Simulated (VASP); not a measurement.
## Zr4Si3: relaxation of cell and atoms with PBE

The system is Zr4Si3.

```
Zr Si
1.0
    -3.26165    3.26165    3.26165
     3.26165   -3.26165    3.26165
     3.26165    3.26165   -3.26165
Zr Si
4 3
Direct
  0.54133 0.54133 0.54133
  0.00000 0.00000 0.45867
  0.00000 0.45867 0.00000
  0.45867 0.00000 0.00000
  0.00000 0.50000 0.50000
  0.50000 0.00000 0.50000
  0.50000 0.50000 0.00000
```

The cell was generated, and may not be a known phase.

```json
{
  "Program": "VASP 6.6.1",
  "Task": "relaxation of cell and atoms",
  "Functional": "PBE",
  "Potentials or basis": "VASP PAW PBE potentials, release 64 (Zr_sv, Si)",
  "Cutoff": "600 eV",
  "k mesh": "4 × 4 × 4",
  "Occupations": "gaussian, width 0.2 eV",
  "Spin": "no spin polarisation",
  "Dipole correction": "no",
  "Further INCAR settings": "ALGO = Normal; EDIFF = 1e-06; IBRION = 2; EDIFFG = -0.08; NSW = 36; ISIF = 3"
}
```

* Relaxed volume: 19.25 Å³/atom
* Relaxed cell: a = 5.594 Å, b = 5.594 Å, c = 5.594 Å, α = 109.47°, β = 109.47°, γ = 109.47°
* Space group after relaxing (to 0.1 Å): I-43m (No. 217)
* Energy gained by relaxing: 93.4 meV/atom
* Ionic steps: 12
* Pressure after relaxing: 0.1 GPa
* Largest force after relaxing: 0.016 eV/Å
* Band gap on the k mesh: zero (bands 30 and 31 overlap by 1.13 eV)

Forces on the atoms (eV/Å):
```
Zr  -0.009 -0.009 -0.009
Zr   0.009  0.009 -0.009
Zr   0.009 -0.009  0.009
Zr  -0.009  0.009  0.009
Si   0.000  0.000  0.000
Si   0.000  0.000  0.000
Si   0.000  0.000  0.000
```

Step by step:
```tsv
step	energy change (eV)	largest force (eV/Å)	pressure (GPa)	volume (Å³)
1	0.0000	0.5135	-1.48	138.79
2	-0.0563	0.6134	1.50	135.14
3	-0.0620	0.6539	3.00	133.48
4	-0.0884	0.6691	3.15	133.23
5	-0.1687	0.6833	3.62	132.48
6	-0.3225	0.6654	4.59	131.00
7	-0.4938	0.2262	7.00	128.06
8	-0.5906	0.0662	4.46	130.28
9	-0.6400	0.1542	1.09	133.70
10	-0.6401	0.1459	1.22	133.56
11	-0.6456	0.1127	0.93	133.85
12	-0.6535	0.0157	0.08	134.73
```

Final structure:
```cif
data_structure
_symmetry_space_group_name_H-M 'P 1'
_symmetry_Int_Tables_number 1
_cell_length_a 5.5937
_cell_length_b 5.5937
_cell_length_c 5.5937
_cell_angle_alpha 109.471
_cell_angle_beta 109.471
_cell_angle_gamma 109.471
_cell_volume 134.73
loop_
_atom_site_label
_atom_site_type_symbol
_atom_site_fract_x
_atom_site_fract_y
_atom_site_fract_z
_atom_site_occupancy
Zr1 Zr 0.60307 0.60307 0.60307 1
Zr2 Zr 0.00000 0.00000 0.39693 1
Zr3 Zr 0.00000 0.39693 0.00000 1
Zr4 Zr 0.39693 0.00000 0.00000 1
Si1 Si 0.00000 0.50000 0.50000 1
Si2 Si 0.50000 0.00000 0.50000 1
Si3 Si 0.50000 0.50000 0.00000 1
```

Levels at points of the mesh, in eV from the Fermi level:
| k point | band 26 | band 27 | band 28 | band 29 | band 30 | band 31 | band 32 | band 33 | band 34 | band 35 |
| --- | --- | --- | --- | --- | --- | --- | --- | --- | --- | --- |
| (0.00, 0.00, 0.00) | -1.76 | -1.21 | -1.21 | -1.21 | -0.51 | -0.51 | 1.64 | 1.64 | 1.64 | 1.85 |
| (0.50, 0.00, 0.00) | -1.71 | -1.33 | -1.10 | -0.51 | -0.16 | 0.58 | 0.74 | 0.80 | 1.18 | 2.10 |
| (0.50, 0.50, 0.50) | -0.19 | -0.19 | -0.19 | 0.31 | 0.62 | 0.62 | 0.62 | 1.03 | 1.03 | 1.03 |

Run time: 3.9 min on 1 thread of Intel(R) Xeon(R) 6975P-C (Granite Rapids), on a shared host, peak memory 0.35 GiB.
